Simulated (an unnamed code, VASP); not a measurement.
# BeS4 in VASP and in the unnamed code

```xyz
5
Lattice="3.6545 -3.8375 0.0000 3.6545 3.8375 0.0000 0.0000 0.0000 3.2817" Properties=species:S:1:pos:R:3 pbc="T T T"
Be    0.0000    0.0000    0.0000
S     3.6545   -2.3839    1.6408
S     3.6545    2.3839    1.6408
S     2.0845    0.0000    0.0000
S     5.2245    0.0000    0.0000
```

Change from the starting cell: species swapped into the OsCl4 type (Cmmm, No. 65).

Alike in both runs: task relaxation of cell and atoms; functional PBE; k mesh 4 × 4 × 6; occupations gaussian, width 0.1 eV; no spin polarisation.

```csv
,VASP,unnamed code
version,VASP 6.6.1,unnamed code
potentials or method,"VASP PAW PBE potentials, release 64 (Be, S), cutoff 600 eV","scalar-relativistic, plane waves, PAW"
valence electrons in the cell,26,26
```

|  | VASP | unnamed code | unnamed code less VASP |
| --- | --- | --- | --- |
| gap on the k mesh at the Fermi level, each at its own relaxed structure (eV) | none | none | - |
| relaxed volume (Å³/atom) | 27.27 | 27.16 | -0.110 |
| relaxed length of the cell vector where the two differ most in proportion (Å) | 6.404 | 6.390 | -0.0139 |

A gap of «none» marks a metal or a gap that the smearing closes.

Noted on VASP's run: the volume moved by over 15 %.

Time and hardware:

|  | VASP | unnamed code |
| --- | --- | --- |
| wall time | not given | 76 s |
| run on | 1 core | 1 thread |
| processor | Intel Xeon 8259CL | Intel Xeon Platinum 8488C (Sapphire Rapids) |
| launch command | `mpirun -np 1 vasp_std > vasp.out` | `dft run input.yaml --threads 1 --pin off --max-ram 2560MiB --backend cpu --events-out ev --progress --plain --runs-dir out` |

Each time is that of a single run on a shared host, so it is rough. The unnamed code's time covers its whole relaxation, of 23 steps. The unnamed code was a development build. These times show the scale of the cost.
